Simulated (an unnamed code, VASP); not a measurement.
One calculation of Na, two programs

The input INCAR:

```
PREC     = Accurate       # precision mode
ENCUT    = 520            # plane-wave cutoff, eV
EDIFF    = 1E-6           # SCF threshold, eV
ISMEAR   = -1             # smearing method
SIGMA    = 0.1            # smearing width, eV
LREAL    = F              # projectors in reciprocal space
LASPH    = T              # aspherical terms in the spheres
NELM     = 80             # most SCF steps
ALGO     = Normal         # electronic algorithm
ISIF     = 2              # what is computed and relaxed
LWAVE    = F              # write WAVECAR
LCHARG   = F              # write CHGCAR
GGA      = PE             # functional
NBANDS   = 10             # bands
```

The input KPOINTS:

```
regular mesh
0
Gamma
  14 14 14
```

Contents of POSCAR:

```
Na
1.0
    0.0000000000      2.5992009378      2.5992009378
    2.5992009378      0.0000000000      2.5992009378
    2.5992009378      2.5992009378      0.0000000000
Na
1
Direct
    0.0000000000      0.0000000000      0.0000000000
```

Input for the unnamed code:

```yaml
crystal:
  lattice:
    - [0.0, 2.5992009378, 2.5992009378]
    - [2.5992009378, 0.0, 2.5992009378]
    - [2.5992009378, 2.5992009378, 0.0]
  atoms:
    - { symbol: Na, position: [0.0, 0.0, 0.0] }
kpoints:
  mp_grid: { grid: [14, 14, 14] }
scf:
  occupations: { method: fermi_dirac, width: 0.1 }
hamiltonian:
  xc: pbe
  pseudopotentials: { kind: paw }
output:
  forces: true
  stress: true
  eigenvalues: true
  populations: true
  write_density: true
  write_potential: true
  elf: true
  volumetric_format: npy
```

Change from the starting cell: volume scaled by 0.95, PAW files.

Alike in both runs: task single point; functional PBE; k mesh 14 × 14 × 14; occupations fermi-dirac, width 0.1 eV; no spin polarisation.

```csv
,VASP,unnamed code
version,VASP 6.6.1,unnamed code
potentials or method,"VASP PAW PBE potentials, release 64 (Na_pv)","PAW with the unnamed code's default frozen-core files, scalar-relativistic"
plane-wave cutoff (eV),520,420
valence electrons in the cell,7,9
```

```csv
,VASP,unnamed code,unnamed code less VASP
pressure (GPa),0.4,0.5,+0.04
```

VASP's potentials hold 7 valence electrons a cell and the unnamed code's 9, so a difference there can come from the potentials and not from the codes.

Cost of the runs:

- unnamed code: 2.7 s of wall time on 1 thread of an Arm Neoverse V1, started by `dft run input.yaml --threads 1 --pin off --max-ram 2048MiB --backend cpu --events-out ev --progress --plain --runs-dir out`.

Each run was timed once on a shared host, so it is rough. A run may also have computed things that aren't shown. The unnamed code was a development build. These times show the scale of the cost.
